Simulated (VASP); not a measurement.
# Al3GaIr (Pm-3m) in VASP: notebook

The runs below take Al3GaIr through single point, relaxation of cell and atoms, with PBE.

Program: VASP 6.6.1. These are calculated values, not measurements. Logs are shortened: lines on timing, memory, paths and dates and some standing lists are left out, and cuts for length are marked.

## 1. The cell of the first run

It takes space group Pm-3m (No. 221, cubic). The conventional cell has a = 4.599 Å, b = 4.599 Å, c = 4.599 Å, α = 90.00°, β = 90.00°, γ = 90.00°. Al (site symmetry 4/mmm) has 2 Ga at 2.30 Å within 3.0 Å. Ga (site symmetry m-3m) has 6 Al at 2.30 Å within 3.0 Å. Ir (site symmetry m-3m) has 12 Al at 3.25 Å and 8 Ga at 3.98 Å within 4.3 Å.

The cell was generated, and may not be a known phase.

## 2. Single point, PBE

INCAR reads:

```
SYSTEM = Al3GaIr
PREC = Accurate ; ENCUT = 500
EDIFF = 1E-6 ; ISMEAR = 0
SIGMA = 0.1 ; LREAL = .FALSE.
LASPH = .TRUE. ; NELM = 120
ALGO = Normal ; ISIF = 2
LWAVE = .FALSE. ; LCHARG = .FALSE.
GGA = PE ; NBANDS = 24
GGA_COMPAT = .FALSE.
```

KPOINTS reads:

```
regular mesh
0
G
  4 4 4
  0 0 0
```

POSCAR reads:

```
Al3GaIr
1.0
    4.5988918394      0.0000000000      0.0000000000
    0.0000000000      4.5988918394      0.0000000000
    0.0000000000      0.0000000000      4.5988918394
Al Ga Ir
3 1 1
Direct
    0.0000000000      0.5000000000      0.5000000000
    0.5000000000      0.0000000000      0.5000000000
    0.5000000000      0.5000000000      0.0000000000
    0.5000000000      0.5000000000      0.5000000000
    0.0000000000      0.0000000000      0.0000000000
```

Potentials or basis: VASP PAW PBE potentials, release 64 (Al, Ga_d, Ir).

Run with:

```
cat potpaw_PBE.64/Al/POTCAR potpaw_PBE.64/Ga_d/POTCAR potpaw_PBE.64/Ir/POTCAR > POTCAR
mpirun -np 1 vasp_std > vasp.out
```

OUTCAR:

```text
SYSTEM = Al3GaIr
   PREC = Accurate
   ENCUT = 500
   EDIFF = 1E-6
   ISMEAR = 0
   LREAL = .FALSE.
   LASPH = .TRUE.
   NELM = 120
   ISIF = 2
   GGA = PE

 ion  position               nearest neighbor table
   1  0.000  0.500  0.500-   4 2.30   4 2.30   2 3.25   5 3.25   3 3.25   5 3.25   2 3.25   5 3.25
                             5 3.25   2 3.25   3 3.25   3 3.25   3 3.25   2 3.25
   2  0.500  0.000  0.500-   4 2.30   4 2.30   1 3.25   5 3.25   3 3.25   5 3.25   1 3.25   3 3.25
                             3 3.25   3 3.25   1 3.25   5 3.25   5 3.25   1 3.25
   3  0.500  0.500  0.000-   4 2.30   4 2.30   1 3.25   5 3.25   1 3.25   2 3.25   2 3.25   2 3.25
                             5 3.25   2 3.25   1 3.25   5 3.25   1 3.25   5 3.25
   4  0.500  0.500  0.500-   1 2.30   2 2.30   3 2.30   3 2.30   2 2.30   1 2.30
   5  0.000  0.000  0.000-   1 3.25   2 3.25   3 3.25   1 3.25   2 3.25   1 3.25   3 3.25   1 3.25
                             2 3.25   3 3.25   2 3.25   3 3.25

  LATTYP: Found a simple cubic cell.
 ALAT       =     4.5988918394

  Lattice vectors:

 A1 = (   4.5988918394,   0.0000000000,   0.0000000000)
 A2 = (   0.0000000000,   4.5988918394,   0.0000000000)
 A3 = (   0.0000000000,   0.0000000000,   4.5988918394)

Analysis of symmetry for initial positions (statically):
=====================================================================
 Subroutine PRICEL returns:
 Original cell was already a primitive cell.

 Routine SETGRP: Setting up the symmetry group for a
 simple cubic supercell.

 Subroutine GETGRP returns: Found 48 space group operations
 (whereof 48 operations were pure point group operations)
 out of a pool of 48 trial point group operations.

The static configuration has the point symmetry O_h .

Analysis of symmetry for dynamics (positions and initial velocities):
=====================================================================
 Subroutine PRICEL returns:
 Original cell was already a primitive cell.

 Routine SETGRP: Setting up the symmetry group for a
 simple cubic supercell.

 Subroutine GETGRP returns: Found 48 space group operations
 (whereof 48 operations were pure point group operations)
 out of a pool of 48 trial point group operations.

The dynamic configuration has the point symmetry O_h .

 Subroutine INISYM returns: Found 48 space group operations
 (whereof 48 operations are pure point group operations),
 and found     1 'primitive' translations

----------------------------------------------------------------------------------------

                                     Primitive cell

  volume of cell :      97.2657

  direct lattice vectors                    reciprocal lattice vectors
     4.598891839  0.000000000  0.000000000     0.217443688  0.000000000  0.000000000
     0.000000000  4.598891839  0.000000000     0.000000000  0.217443688  0.000000000
     0.000000000  0.000000000  4.598891839     0.000000000  0.000000000  0.217443688

  length of vectors
     4.598891839  4.598891839  4.598891839     0.217443688  0.217443688  0.217443688

  position of ions in fractional coordinates (direct lattice)
     0.000000000  0.500000000  0.500000000
     0.500000000  0.000000000  0.500000000
     0.500000000  0.500000000  0.000000000
     0.500000000  0.500000000  0.500000000
     0.000000000  0.000000000  0.000000000

  ion indices of the primitive-cell ions
   primitive index   ion index
                 1           1
                 2           2
                 3           3
                 4           4
                 5           5

----------------------------------------------------------------------------------------

 KPOINTS: regular mesh

Automatic generation of k-mesh.
 Grid dimensions read from file:
 generate k-points for:    4    4    4

 Generating k-lattice:

  Cartesian coordinates                     Fractional coordinates (reciprocal lattice)
     0.054360922  0.000000000  0.000000000     0.250000000  0.000000000  0.000000000
     0.000000000  0.054360922  0.000000000     0.000000000  0.250000000  0.000000000
     0.000000000  0.000000000  0.054360922     0.000000000  0.000000000  0.250000000

  Length of vectors
     0.054360922  0.054360922  0.054360922

  Shift w.r.t. Gamma in fractional coordinates (k-lattice)
     0.000000000  0.000000000  0.000000000

 Subroutine IBZKPT returns following result:
 ===========================================

 Found     10 irreducible k-points:

 Following reciprocal coordinates:
            Coordinates               Weight
  0.000000  0.000000  0.000000      1.000000
  0.250000  0.000000  0.000000      6.000000
  0.500000  0.000000  0.000000      3.000000
  0.250000  0.250000  0.000000     12.000000
  0.500000  0.250000  0.000000     12.000000
  0.500000  0.500000  0.000000      3.000000
  0.250000  0.250000  0.250000      8.000000
  0.500000  0.250000  0.250000     12.000000
  0.500000  0.500000  0.250000      6.000000
  0.500000  0.500000  0.500000      1.000000
   k-points           NKPTS =     10   k-points in BZ     NKDIM =     10   number of bands    NBANDS=     24
   number of dos      NEDOS =    301   number of ions     NIONS =      5
   total plane-waves  NPLWV =  46656
   dimension x,y,z NGX =    36 NGY =   36 NGZ =   36
   dimension x,y,z NGXF=    72 NGYF=   72 NGZF=   72
   ions per type =               3   1   1
   NGX,Y,Z   is equivalent  to a cutoff of  13.01, 13.01, 13.01 a.u.
   NGXF,Y,Z  is equivalent  to a cutoff of  26.03, 26.03, 26.03 a.u.
 SYSTEM =  Al3GaIr
   PREC   = accura    normal or accurate (medium, high low for compatibility)
   ISTART =      0    job   : 0-new  1-cont  2-samecut
   ICHARG =      2    charge: 1-file 2-atom 10-const
   ISPIN  =      1    spin polarized calculation?
   LNONCOLLINEAR =      F non collinear calculations
   LSORBIT =      F    spin-orbit coupling
   LASPH  =      T    aspherical Exc in radial PAW
   ENCUT  =  500.0 eV  36.75 Ry    6.06 a.u.   8.38  8.38  8.38*2*pi/ulx,y,z
   NELM   =    120;   NELMIN=  2; NELMDL= -5     # of ELM steps
   EDIFF  = 0.1E-05   stopping-criterion for ELM
   LREAL  =      F    real-space projection
   EDIFFG = 0.1E-04   stopping-criterion for IOM
   NSW    =      0    number of steps for IOM
   IBRION =     -1    ionic relax: 0-MD 1-quasi-New 2-CG
   NFREE  =      0    steps in history (QN), initial steepest desc. (CG)
   ISIF   =      2    stress and relaxation
   ISYM   =      2    0-nonsym 1-usesym 2-fastsym
   POTIM  = 0.5000    time-step for ionic-motion
   TEBEG  =    0.0;   TEEND  =   0.0 temperature during run
   PSTRESS=    0.0 pullay stress
   NELECT =      31.0000    total number of electrons
   NUPDOWN=      -1.0000    fix difference up-down
   EMIN   =  10.00;   EMAX   =-10.00  energy-range for DOS
   EFERMI =   0.00;   METHOD = LEGACY
   ISMEAR =     0;   SIGMA  =   0.10  broadening in eV -4-tet -1-fermi 0-gaus
   EFERMI_NEDOS =   21; number of points for ismear=-14 and -15
   IALGO  =     38    algorithm
   IMIX   =      4    mixing-type and parameters
     AMIX     =   0.40;   BMIX     =  1.00
     AMIX_MAG =   1.60;   BMIX_MAG =  1.00
  volume/ion in A,a.u.               =      19.45       131.28
  Fermi-wavevector in a.u.,A,eV,Ry     =   1.118258  2.113202 17.014113  1.250502
  Thomas-Fermi vector in A             =   2.254888
   LORBIT       =      0    0 simple, 1 ext, 2 COOP (PROOUT), +10 PAW based schemes
   GGA     = PE    functional components
   LHFCALC =     F    Hartree Fock is set to
   AEXX    =    0.0000 exact exchange contribution
   IVDW    =     0    specifies the selected vdW correction
   LEPSILON=     F    determine dielectric tensor
   LRPA    =     F    only Hartree local field effects (RPA)
 non-spin polarized calculation
 Gauss-broadening in eV      SIGMA  =   0.10
  energy-cutoff  :      500.00
  volume of cell :       97.27
 maximum number of plane-waves:      2517
 NGX is ok and might be reduce to    36

 number of electron      31.0000011 magnetization

 Free energy of the ion-electron system (eV)
  ---------------------------------------------------
  ext. energy  EPLUGINS =         0.00000000
  ---------------------------------------------------
  free energy    TOTEN  =       -18.50457997 eV

  energy without entropy =      -18.48502386  energy(sigma->0) =      -18.49480191

 E-fermi :   5.7055     XC(G=0): -10.2216

 val. band max:        5.6683364919   @ k =   0.5000   0.2500   0.2500
 cond. band min:       5.9661107506   @ k =   0.2500   0.2500   0.0000
 fundamental gap:      0.2977742588
 Fermi energy:         5.7055134672

 k-point     1 :       0.0000    0.0000    0.0000
  band No.  band energies     occupation
      1     -10.0234      2.00000
      2     -10.0234      2.00000
      3      -9.8440      2.00000
      4      -9.8440      2.00000
      5      -9.8440      2.00000
      6      -5.0703      2.00000
[... 16 lines left out ...]
     23       9.6453      0.00000
     24      11.5984      0.00000

 k-point     2 :       0.2500    0.0000    0.0000
  band No.  band energies     occupation
      1     -10.0230      2.00000
      2     -10.0128      2.00000
      3      -9.8450      2.00000
      4      -9.8450      2.00000
      5      -9.8438      2.00000
      6      -4.7517      2.00000
[... 16 lines left out ...]
     23      10.2081      0.00000
     24      11.4815      0.00000

 k-point     3 :       0.5000    0.0000    0.0000
  band No.  band energies     occupation
      1     -10.0226      2.00000
      2     -10.0023      2.00000
      3      -9.8461      2.00000
      4      -9.8461      2.00000
      5      -9.8436      2.00000
      6      -4.2829      2.00000
[... 16 lines left out ...]
     23      11.3596      0.00000
     24      11.5682      0.00000
[... 136 lines left out ...]
 k-point     9 :       0.5000    0.5000    0.2500
  band No.  band energies     occupation
      1     -10.0011      2.00000
      2      -9.9900      2.00000
      3      -9.8490      2.00000
      4      -9.8472      2.00000
      5      -9.8472      2.00000
      6      -3.3382      2.00000
[... 16 lines left out ...]
     23      12.0168      0.00000
     24      12.0168      0.00000

 k-point    10 :       0.5000    0.5000    0.5000
  band No.  band energies     occupation
      1      -9.9899      2.00000
      2      -9.9899      2.00000
      3      -9.8486      2.00000
      4      -9.8486      2.00000
      5      -9.8486      2.00000
      6      -2.8981      2.00000
[... 16 lines left out ...]
     23      12.7017      0.00000
     24      13.6078      0.00000

------------------------ aborting loop because EDIFF is reached ----------------------------------------

  FORCE on cell =-STRESS in cart. coord.  units (eV):
  Direction    XX          YY          ZZ          XY          YZ          ZX
  --------------------------------------------------------------------------------------
  -------------------------------------------------------------------------------------
  Total        0.0783033      0.0783033      0.0783033     -0.0000000      0.0000000     -0.0000000
  in kB        1.2898252      1.2898252      1.2898252     -0.0000000      0.0000000     -0.0000000
  external PRESSURE =       1.2898252 kB  Pullay stress =       0.0000000 kB

 VOLUME and BASIS-vectors are now :
 -----------------------------------------------------------------------------
  energy-cutoff  :      500.00
  volume of cell :       97.27
      direct lattice vectors                 reciprocal lattice vectors
     4.598891839  0.000000000  0.000000000     0.217443688  0.000000000  0.000000000
     0.000000000  4.598891839  0.000000000     0.000000000  0.217443688  0.000000000
     0.000000000  0.000000000  4.598891839     0.000000000  0.000000000  0.217443688

 POSITION                                       TOTAL-FORCE (eV/Angst)
 -----------------------------------------------------------------------------------
      0.00000      2.29945      2.29945         0.000000      0.000000      0.000000
      2.29945      0.00000      2.29945         0.000000      0.000000      0.000000
      2.29945      2.29945      0.00000         0.000000      0.000000      0.000000
      2.29945      2.29945      2.29945         0.000000      0.000000      0.000000
      0.00000      0.00000      0.00000         0.000000      0.000000      0.000000
 -----------------------------------------------------------------------------------
    total drift:                                0.000000      0.000000      0.000000

  FREE ENERGIE OF THE ION-ELECTRON SYSTEM (eV)
  ---------------------------------------------------
  free  energy   TOTEN  =       -18.5045799711 eV

  energy  without entropy=      -18.4850238587  energy(sigma->0) =      -18.49480191
```

It took 22 s on 1 thread of Intel Xeon (Emerald Rapids), shared host; peak memory 0.22 GiB.

Results:

| Item | Value |
| --- | --- |
| Free energy | -18.5046 eV |
| Pressure | 0.1 GPa |
| Band gap on the k mesh | zero (an odd number of electrons rules out a gap without spin polarisation) |

Levels at points of the mesh, in eV from the Fermi level:
```csv
k point,band 12,band 13,band 14,band 15,band 16,band 17,band 18,band 19
"(0.00, 0.00, 0.00)",-2.95,-1.05,-1.05,-1.05,0.63,0.63,3.69,3.69
"(0.50, 0.00, 0.00)",-1.13,-0.97,-0.79,-0.43,-0.43,-0.13,0.56,0.56
"(0.50, 0.50, 0.00)",-1.70,-1.70,-0.82,-0.65,1.18,1.69,1.69,3.19
"(0.50, 0.50, 0.50)",-2.34,-1.49,-0.61,-0.61,-0.27,-0.27,-0.27,6.16
```

Caveat: spin-orbit coupling is left out, which moves the levels of the heavy elements.

(Part 1 of 2 ends here.)

The gap in the log of VASP goes by the Fermi energy; the results here count the filled bands.